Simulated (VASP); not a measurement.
Crystal: TiN.

```
Ti N
1.0
     0.00000    2.15127    2.15127
     2.15127    0.00000    2.15127
     2.15127    2.15127    0.00000
Ti N
1 1
Direct
  0.00000 0.00000 0.00000
  0.50000 0.50000 0.50000
```

Base run:

```yaml
Program: VASP 6.6.1
Functional: PBE
Potentials_or_basis: VASP PAW PBE potentials, release 64 (Ti_sv, N)
Cutoff: 520 eV
k_mesh: 20 × 20 × 20
Occupations: gaussian, width 0.15 eV
Spin: collinear spin
Starting_moments: "[1.0, 0.0] μB"
Fixed_moment: 1 μB
```

Its results: pressure -1.8 GPa; site moments Ti +0.76; N +0.04 μB.

Question: The run is repeated on the same cell with these changes: fixed moment from 1 μB to 0.75 μB; moments at the start from [1.0, 0.0] to [0.75, 0.0]. What comes out?

Answer: Pressure -5.4 GPa; site moments Ti +0.58; N +0.03 μB.

Caveats: the total moment is fixed, so each spin has its own Fermi level and the state may be an excited one; the cell stands under tension (at least some runs).

Of two timed runs behind this (PBE single point; inputs of 2 atoms), the shorter needed 1.9 min of wall time and the longer 2 min, on one MPI rank of Intel Xeon Platinum 8488C (Sapphire Rapids). Launch command: `mpirun -np 1 vasp_std > vasp.out`. The hosts were shared, so the times are rough.
